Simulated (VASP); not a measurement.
Input of a VASP 6.6.1 run:

INCAR

```
PREC = Accurate
ENCUT = 500
EDIFF = 1E-6
ISMEAR = 0
SIGMA = 0.1
LREAL = False
LASPH = True
NELM = 120
ALGO = Normal
ISIF = 2
LWAVE = False
LCHARG = False
GGA = PE
NBANDS = 26
GGA_COMPAT = False
```

Contents of KPOINTS:

```
regular mesh
0
Gamma
  12 8 6
```

Contents of POSCAR:

```
In2SiS
1.0
    3.2805610297      0.0000000000      0.0569128447
    0.0000000000      5.4582570662      0.0000000000
   -0.0971601500      0.0000000000      5.6004897203
In Si S
2 1 1
Direct
    0.5000000000      0.7920836737      0.5000000000
    0.0000000000      0.3034761226      0.5000000000
    0.5000000000      0.9008594217      0.0000000000
    0.0000000000      0.1828037321      0.0000000000
```

Potentials or basis: VASP PAW PBE potentials, release 64 (In_d, Si, S).

Run with:

```bash
$ cat potpaw_PBE.64/In_d/POTCAR potpaw_PBE.64/Si/POTCAR potpaw_PBE.64/S/POTCAR > POTCAR
$ mpirun -np 1 vasp_std > vasp.out
```

Predict the pressure.

-0.1 GPa.

What does it give for the band gap on the k mesh?

Zero (bands 18 and 19 overlap by 3.00 eV).

Stress tensor (GPa, compression positive):
```
-0.12  0.00  0.00
 0.00 -0.14  0.00
 0.00  0.00  0.01
```

Caveat: spin-orbit coupling is left out, which moves the levels of the heavy elements.

Cost: the PBE single point behind this (4 atoms in its input) needed 7.5 min of wall time on one MPI rank of Intel Xeon 8259CL. The host was shared with other jobs.
